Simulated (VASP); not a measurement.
# MnO2 (P4_2/mnm) in VASP: settings compared

Aim: see how the results for MnO2 move with the level of theory and the settings. Levels: r2SCAN, PBE. Tasks: single point.

Program: VASP 6.6.1. These are calculated values, not measurements. Logs are shortened: lines on timing, memory, paths and dates and some standing lists are left out, and cuts for length are marked.

**1. The cell of the first run**

It takes space group P4_2/mnm (No. 136, tetragonal). The conventional cell has a = 4.398 Å, b = 4.398 Å, c = 2.873 Å, α = 90.00°, β = 90.00°, γ = 90.00°. Within 2.5 Å of Mn (site symmetry mmm) lie 6 O at 1.88 to 1.90 Å. O (site symmetry m2m) has 3 Mn at 1.88 to 1.90 Å and 1 O at 2.42 Å within 2.5 Å.

**2. Single point, r2SCAN**

File POSCAR:

```
MnO2
1.0
    4.3983000000      0.0000000000      0.0000000000
    0.0000000000      4.3983000000      0.0000000000
    0.0000000000      0.0000000000      2.8730000000
Mn O
2 4
Direct
    0.0000000000      0.0000000000      0.0000000000
    0.5000000000      0.5000000000      0.5000000000
    0.3051500000      0.3051500000      0.0000000000
    0.1948500000      0.8051500000      0.5000000000
    0.6948500000      0.6948500000      0.0000000000
    0.8051500000      0.1948500000      0.5000000000
```

File INCAR.step1:

```
SYSTEM = MnO2
PREC = Accurate ; ENCUT = 770
ISMEAR = -1 ; SIGMA = 0.05
LREAL = .FALSE. ; LASPH = .TRUE.
NELM = 120 ; NBANDS = 36
GGA = PE ; ALGO = Normal
EDIFF = 1E-5 ; LWAVE = .TRUE.
LCHARG = .FALSE. ; GGA_COMPAT = .FALSE.
```

File INCAR.step2:

```
SYSTEM = MnO2
PREC = Accurate ; ENCUT = 770
EDIFF = 1E-6 ; ISMEAR = -1
SIGMA = 0.05 ; LREAL = .FALSE.
LASPH = .TRUE. ; NELM = 120
ALGO = Normal ; ISIF = 2
LWAVE = .FALSE. ; LCHARG = .TRUE.
METAGGA = R2SCAN ; LMIXTAU = .TRUE.
LELF = .TRUE. ; LVHAR = .TRUE.
NBANDS = 36 ; ISTART = 1
GGA_COMPAT = .FALSE.
```

File KPOINTS:

```
regular mesh
0
G
  6 6 10
  0 0 0
```

Potentials or basis: VASP PAW PBE potentials, release 64 (Mn_sv, O).

Command:

```
cat potpaw_PBE.64/Mn_sv/POTCAR potpaw_PBE.64/O/POTCAR > POTCAR
cp INCAR.step1 INCAR
mpirun -np 1 vasp_std > vasp.out
cp INCAR.step2 INCAR
mpirun -np 1 vasp_std > vasp.out
```

OUTCAR:

```text
SYSTEM = MnO2
   PREC = Accurate
   ENCUT = 770
   EDIFF = 1E-6
   ISMEAR = -1
   LREAL = .FALSE.
   LASPH = .TRUE.
   NELM = 120
   ISIF = 2
   METAGGA = R2SCAN
   ISTART = 1

 ion  position               nearest neighbor table
   1  0.000  0.000  0.000-   4 1.88   6 1.88   4 1.88   6 1.88   5 1.90   3 1.90
   2  0.500  0.500  0.500-   3 1.88   5 1.88   3 1.88   5 1.88   4 1.90   6 1.90
   3  0.305  0.305  0.000-   2 1.88   2 1.88   1 1.90
   4  0.195  0.805  0.500-   1 1.88   1 1.88   2 1.90
   5  0.695  0.695  0.000-   2 1.88   2 1.88   1 1.90
   6  0.805  0.195  0.500-   1 1.88   1 1.88   2 1.90

  LATTYP: Found a simple tetragonal cell.
 ALAT       =     4.3983000000
 C/A-ratio  =     0.6532069209

  Lattice vectors:

 A1 = (   4.3983000000,   0.0000000000,   0.0000000000)
 A2 = (   0.0000000000,   4.3983000000,   0.0000000000)
 A3 = (   0.0000000000,   0.0000000000,   2.8730000000)

Analysis of symmetry for initial positions (statically):
=====================================================================
 Subroutine PRICEL returns:
 Original cell was already a primitive cell.

 Routine SETGRP: Setting up the symmetry group for a
 simple tetragonal supercell.

 Subroutine GETGRP returns: Found 16 space group operations
 (whereof  8 operations were pure point group operations)
 out of a pool of 16 trial point group operations.

The static configuration has the point symmetry D_2h.
 The point group associated with its full space group is D_4h.

Analysis of symmetry for dynamics (positions and initial velocities):
=====================================================================
 Subroutine PRICEL returns:
 Original cell was already a primitive cell.

 Routine SETGRP: Setting up the symmetry group for a
 simple tetragonal supercell.

 Subroutine GETGRP returns: Found 16 space group operations
 (whereof  8 operations were pure point group operations)
 out of a pool of 16 trial point group operations.

The dynamic configuration has the point symmetry D_2h.
 The point group associated with its full space group is D_4h.

 Subroutine INISYM returns: Found 16 space group operations
 (whereof  8 operations are pure point group operations),
 and found     1 'primitive' translations

----------------------------------------------------------------------------------------

                                     Primitive cell

  volume of cell :      55.5783

  direct lattice vectors                    reciprocal lattice vectors
     4.398300000  0.000000000  0.000000000     0.227360571  0.000000000  0.000000000
     0.000000000  4.398300000  0.000000000     0.000000000  0.227360571  0.000000000
     0.000000000  0.000000000  2.873000000     0.000000000  0.000000000  0.348068221

  length of vectors
     4.398300000  4.398300000  2.873000000     0.227360571  0.227360571  0.348068221

  position of ions in fractional coordinates (direct lattice)
     0.000000000  0.000000000  0.000000000
     0.500000000  0.500000000  0.500000000
     0.305150000  0.305150000  0.000000000
     0.194850000  0.805150000  0.500000000
     0.694850000  0.694850000  0.000000000
     0.805150000  0.194850000  0.500000000

  ion indices of the primitive-cell ions
   primitive index   ion index
                 1           1
                 2           2
                 3           3
                 4           4
                 5           5
                 6           6

----------------------------------------------------------------------------------------

 KPOINTS: regular mesh

Automatic generation of k-mesh.
 Grid dimensions read from file:
 generate k-points for:    6    6   10

 Generating k-lattice:

  Cartesian coordinates                     Fractional coordinates (reciprocal lattice)
     0.037893429  0.000000000  0.000000000     0.166666667  0.000000000  0.000000000
     0.000000000  0.037893429  0.000000000     0.000000000  0.166666667  0.000000000
     0.000000000  0.000000000  0.034806822     0.000000000  0.000000000  0.100000000

  Length of vectors
     0.037893429  0.037893429  0.034806822

  Shift w.r.t. Gamma in fractional coordinates (k-lattice)
     0.000000000  0.000000000  0.000000000

 Subroutine IBZKPT returns following result:
 ===========================================

 Found     60 irreducible k-points:

 Following reciprocal coordinates:
            Coordinates               Weight
  0.000000  0.000000  0.000000      1.000000
  0.166667  0.000000  0.000000      4.000000
  0.333333  0.000000  0.000000      4.000000
  0.500000  0.000000  0.000000      2.000000
  0.166667  0.166667  0.000000      4.000000
  0.333333  0.166667  0.000000      8.000000
[... 16 lines left out ...]
  0.333333  0.000000  0.200000      8.000000
  0.500000  0.000000  0.200000      4.000000
 [... further k-points ...]
   k-points           NKPTS =     60   k-points in BZ     NKDIM =     60   number of bands    NBANDS=     36
   number of dos      NEDOS =    301   number of ions     NIONS =      6
   total plane-waves  NPLWV =  44800
   dimension x,y,z NGX =    40 NGY =   40 NGZ =   28
   dimension x,y,z NGXF=    80 NGYF=   80 NGZF=   56
   ions per type =               2   4
   NGX,Y,Z   is equivalent  to a cutoff of  15.12, 15.12, 16.20 a.u.
   NGXF,Y,Z  is equivalent  to a cutoff of  30.24, 30.24, 32.40 a.u.
 SYSTEM =  MnO2
   PREC   = accura    normal or accurate (medium, high low for compatibility)
   ISTART =      1    job   : 0-new  1-cont  2-samecut
   ICHARG =      0    charge: 1-file 2-atom 10-const
   ISPIN  =      1    spin polarized calculation?
   LNONCOLLINEAR =      F non collinear calculations
   LSORBIT =      F    spin-orbit coupling
   LASPH  =      T    aspherical Exc in radial PAW
   ENCUT  =  770.0 eV  56.59 Ry    7.52 a.u.   9.95  9.95  6.50*2*pi/ulx,y,z
   NELM   =    120;   NELMIN=  2; NELMDL=  0     # of ELM steps
   EDIFF  = 0.1E-05   stopping-criterion for ELM
   LREAL  =      F    real-space projection
   EDIFFG = 0.1E-04   stopping-criterion for IOM
   NSW    =      0    number of steps for IOM
   IBRION =     -1    ionic relax: 0-MD 1-quasi-New 2-CG
   NFREE  =      0    steps in history (QN), initial steepest desc. (CG)
   ISIF   =      2    stress and relaxation
   ISYM   =      2    0-nonsym 1-usesym 2-fastsym
   POTIM  = 0.5000    time-step for ionic-motion
   TEBEG  =    0.0;   TEEND  =   0.0 temperature during run
   PSTRESS=    0.0 pullay stress
   NELECT =      54.0000    total number of electrons
   NUPDOWN=      -1.0000    fix difference up-down
   EMIN   =  10.00;   EMAX   =-10.00  energy-range for DOS
   EFERMI =   0.00;   METHOD = LEGACY
   ISMEAR =    -1;   SIGMA  =   0.05  broadening in eV -4-tet -1-fermi 0-gaus
   EFERMI_NEDOS =   21; number of points for ismear=-14 and -15
   IALGO  =     38    algorithm
   IMIX   =      4    mixing-type and parameters
     AMIX     =   0.40;   BMIX     =  1.00
     AMIX_MAG =   1.60;   BMIX_MAG =  1.00
  volume/ion in A,a.u.               =       9.26        62.51
  Fermi-wavevector in a.u.,A,eV,Ry     =   1.621453  3.064101 35.771202  2.629109
  Thomas-Fermi vector in A             =   2.715226
   LORBIT       =      0    0 simple, 1 ext, 2 COOP (PROOUT), +10 PAW based schemes
   METAGGA = R2SCAN    functional components
   LHFCALC =     F    Hartree Fock is set to
   AEXX    =    0.0000 exact exchange contribution
   IVDW    =     0    specifies the selected vdW correction
   LEPSILON=     F    determine dielectric tensor
   LRPA    =     F    only Hartree local field effects (RPA)
 non-spin polarized calculation
  energy-cutoff  :      770.00
  volume of cell :       55.58
 maximum number of plane-waves:      2728
 NGX is ok and might be reduce to    40
   NGX = 19   NGY = 19   NGZ = 13

 number of electron      54.0000018 magnetization

 Free energy of the ion-electron system (eV)
  ---------------------------------------------------
  ext. energy  EPLUGINS =         0.00000000
  ---------------------------------------------------
  free energy    TOTEN  =       -62.65731390 eV

  energy without entropy =      -62.57726829  energy(sigma->0) =      -62.61729110

 E-fermi :   6.3828     XC(G=0): -12.8800

 val. band max:        6.3827893579   @ k =   0.3333   0.0000   0.1000
 cond. band min:       6.3841049560   @ k =   0.3333   0.3333   0.5000
 fundamental gap:      0.0013155982
 Fermi energy:         6.3828011029

 k-point     1 :       0.0000    0.0000    0.0000
  band No.  band energies     occupation
      1     -76.6502      2.00000
      2     -76.6470      2.00000
      3     -44.2763      2.00000
      4     -44.2763      2.00000
      5     -44.0271      2.00000
      6     -44.0271      2.00000
[... 28 lines left out ...]
     35      14.8596      0.00000
     36      18.4238      0.00000

 k-point     2 :       0.1667    0.0000    0.0000
  band No.  band energies     occupation
      1     -76.6500      2.00000
      2     -76.6473      2.00000
      3     -44.2761      2.00000
      4     -44.2761      2.00000
      5     -44.0274      2.00000
      6     -44.0273      2.00000
[... 28 lines left out ...]
     35      15.2413      0.00000
     36      18.4140      0.00000

 k-point     3 :       0.3333    0.0000    0.0000
  band No.  band energies     occupation
      1     -76.6494      2.00000
      2     -76.6478      2.00000
      3     -44.2757      2.00000
      4     -44.2757      2.00000
      5     -44.0280      2.00000
      6     -44.0279      2.00000
[... 28 lines left out ...]
     35      16.1835      0.00000
     36      18.1162      0.00000
[... 742 lines left out ...]
 k-point    23 :       0.3333    0.0000    0.2000
  band No.  band energies     occupation
      1     -76.6462      2.00000
      2     -76.6449      2.00000
      3     -44.2728      2.00000
      4     -44.2728      2.00000
      5     -44.0210      2.00000
      6     -44.0210      2.00000
[... 28 lines left out ...]
     35      17.1572      0.00000
     36      19.1443      0.00000

 k-point    24 :       0.5000    0.0000    0.2000
  band No.  band energies     occupation
      1     -76.6455      2.00000
      2     -76.6455      2.00000
      3     -44.2727      2.00000
      4     -44.2727      2.00000
      5     -44.0213      2.00000
      6     -44.0213      2.00000
[... 28 lines left out ...]
     35      18.1824      0.00000
     36      18.1824      0.00000

 [... further k-points ...]

------------------------ aborting loop because EDIFF is reached ----------------------------------------

  FORCE on cell =-STRESS in cart. coord.  units (eV):
  Direction    XX          YY          ZZ          XY          YZ          ZX
  --------------------------------------------------------------------------------------
  -------------------------------------------------------------------------------------
  Total       -4.3170707     -4.3170707     -6.0215562      0.0000000      0.0000000      0.0000000
  in kB     -124.4498625   -124.4498625   -173.5857221      0.0000000      0.0000000      0.0000000
  external PRESSURE =    -140.8284824 kB  Pullay stress =       0.0000000 kB

 VOLUME and BASIS-vectors are now :
 -----------------------------------------------------------------------------
  energy-cutoff  :      770.00
  volume of cell :       55.58
      direct lattice vectors                 reciprocal lattice vectors
     4.398300000  0.000000000  0.000000000     0.227360571  0.000000000  0.000000000
     0.000000000  4.398300000  0.000000000     0.000000000  0.227360571  0.000000000
     0.000000000  0.000000000  2.873000000     0.000000000  0.000000000  0.348068221

 POSITION                                       TOTAL-FORCE (eV/Angst)
 -----------------------------------------------------------------------------------
      0.00000      0.00000      0.00000         0.000000     -0.000000      0.000000
      2.19915      2.19915      1.43650         0.000000     -0.000000      0.000000
      1.34214      1.34214      0.00000        -0.202209     -0.202209     -0.000000
      0.85701      3.54129      1.43650         0.202209     -0.202209     -0.000000
      3.05616      3.05616      0.00000         0.202209      0.202209      0.000000
      3.54129      0.85701      1.43650        -0.202209      0.202209      0.000000
 -----------------------------------------------------------------------------------
    total drift:                                0.000000      0.000000     -0.000000

  FREE ENERGIE OF THE ION-ELECTRON SYSTEM (eV)
  ---------------------------------------------------
  free  energy   TOTEN  =       -62.6573139045 eV

  energy  without entropy=      -62.5772682929  energy(sigma->0) =      -62.61729110
```

Run time: 12 min. Hardware: 1 thread of Intel Xeon Platinum 8375C at 2.90GHz (Ice Lake), shared host; peak memory 0.32 GiB.

What came out:

```
Free energy            : -62.6573 eV
Pressure               : -14.1 GPa
Largest force          : 0.286 eV/Å
Band gap on the k mesh : zero (bands 27 and 28 overlap by 0.92 eV)
```

Forces on the atoms (eV/Å):
```
Mn   0.000  0.000  0.000
Mn   0.000  0.000  0.000
O   -0.202 -0.202  0.000
O    0.202 -0.202  0.000
O    0.202  0.202  0.000
O   -0.202  0.202  0.000
```

Stress tensor (GPa, compression positive):
```
-12.44   0.00   0.00
  0.00 -12.44   0.00
  0.00   0.00 -17.36
```

Caveat: the cell stands under tension; the PAW data sets were made with another functional, which shifts forces and pressure a little; the run has no spin polarisation; semilocal functionals often make such compounds metallic where correlation or magnetic order opens a gap, which also shifts bond lengths. Spin polarisation is off, so any magnetic state and its effect on volume and gap are missing.

**3. Single point, PBE**

File INCAR:

```
SYSTEM = MnO2
PREC = Accurate
ENCUT = 1340
EDIFF = 1E-6
ISMEAR = -1
SIGMA = 0.05
LREAL = .False.
LASPH = .True.
NELM = 120
ALGO = Normal
ISIF = 2
LWAVE = .False.
LCHARG = .False.
GGA = PE
NBANDS = 36
GGA_COMPAT = .False.
```

File KPOINTS:

```
Automatic mesh
0
Gamma
  6 6 10
  0 0 0
```

POSCAR is that of step 2.

Potentials or basis: VASP PAW PBE potentials, release 64 (Mn_sv, O_h).

Command:

```
cat potpaw_PBE.64/Mn_sv/POTCAR potpaw_PBE.64/O_h/POTCAR > POTCAR
mpirun -np 1 vasp_std > vasp.out
```

OUTCAR:

```text
SYSTEM = MnO2
   PREC = Accurate
   ENCUT = 1340
   EDIFF = 1E-6
   ISMEAR = -1
   LREAL = .False.
   LASPH = .True.
   NELM = 120
   ISIF = 2
   GGA = PE

 ion  position               nearest neighbor table
   1  0.000  0.000  0.000-   4 1.88   6 1.88   4 1.88   6 1.88   5 1.90   3 1.90
   2  0.500  0.500  0.500-   3 1.88   5 1.88   3 1.88   5 1.88   4 1.90   6 1.90
   3  0.305  0.305  0.000-   2 1.88   2 1.88   1 1.90
   4  0.195  0.805  0.500-   1 1.88   1 1.88   2 1.90
   5  0.695  0.695  0.000-   2 1.88   2 1.88   1 1.90
   6  0.805  0.195  0.500-   1 1.88   1 1.88   2 1.90
[... 1145 lines left out ...]
  -------------------------------------------------------------------------------------
  Total       -1.6709829     -1.6709829     -3.9469581      0.0000000      0.0000000      0.0000000
  in kB      -48.1700681    -48.1700681   -113.7804824      0.0000000      0.0000000      0.0000000
  external PRESSURE =     -70.0402062 kB  Pullay stress =       0.0000000 kB

 VOLUME and BASIS-vectors are now :
 -----------------------------------------------------------------------------
  energy-cutoff  :     1340.00
  volume of cell :       55.58
      direct lattice vectors                 reciprocal lattice vectors
     4.398300000  0.000000000  0.000000000     0.227360571  0.000000000  0.000000000
     0.000000000  4.398300000  0.000000000     0.000000000  0.227360571  0.000000000
     0.000000000  0.000000000  2.873000000     0.000000000  0.000000000  0.348068221

 POSITION                                       TOTAL-FORCE (eV/Angst)
 -----------------------------------------------------------------------------------
      0.00000      0.00000      0.00000        -0.000000      0.000000      0.000000
      2.19915      2.19915      1.43650        -0.000000      0.000000      0.000000
      1.34214      1.34214      0.00000        -0.183283     -0.183283     -0.000000
      0.85701      3.54129      1.43650         0.183283     -0.183283      0.000000
      3.05616      3.05616      0.00000         0.183283      0.183283      0.000000
      3.54129      0.85701      1.43650        -0.183283      0.183283      0.000000
 -----------------------------------------------------------------------------------
    total drift:                               -0.000000      0.000000      0.000000

  FREE ENERGIE OF THE ION-ELECTRON SYSTEM (eV)
  ---------------------------------------------------
  free  energy   TOTEN  =       -46.8799179901 eV

  energy  without entropy=      -46.7984237715  energy(sigma->0) =      -46.83917088
```

Wall time 10 min (1 thread of Intel Xeon Platinum 8259CL at 2.50GHz (Skylake/Cascade Lake), shared host); peak memory 0.57 GiB.

What came out:

```
Free energy            : -46.8799 eV
Pressure               : -7.0 GPa
Largest force          : 0.259 eV/Å
Band gap on the k mesh : zero (bands 27 and 28 overlap by 0.94 eV)
```

Forces on the atoms (eV/Å):
```
Mn   0.000  0.000  0.000
Mn   0.000  0.000  0.000
O   -0.183 -0.183  0.000
O    0.183 -0.183  0.000
O    0.183  0.183  0.000
O   -0.183  0.183  0.000
```

Levels at points of the mesh, in eV from the Fermi level:
| k point | band 25 | band 26 | band 27 | band 28 | band 29 | band 30 |
| --- | --- | --- | --- | --- | --- | --- |
| (0.00, 0.00, 0.00) | -0.98 | -0.65 | -0.65 | -0.58 | -0.49 | 1.06 |
| (0.50, 0.00, 0.00) | -0.27 | -0.27 | -0.04 | -0.04 | 0.57 | 0.57 |
| (0.50, 0.50, 0.00) | -0.90 | -0.90 | -0.63 | -0.63 | 1.00 | 1.00 |
| (0.00, 0.00, 0.50) | -0.09 | -0.09 | 0.13 | 0.13 | 0.97 | 0.97 |
| (0.50, 0.00, 0.50) | -1.00 | -1.00 | -0.08 | -0.08 | 1.09 | 1.09 |
| (0.50, 0.50, 0.50) | -0.14 | -0.14 | -0.07 | -0.07 | 0.39 | 0.39 |

Caveat: the stress differs along the axes, from -11 to -5 GPa; the run has no spin polarisation; semilocal functionals often make such compounds metallic where correlation or magnetic order opens a gap, which also shifts bond lengths.
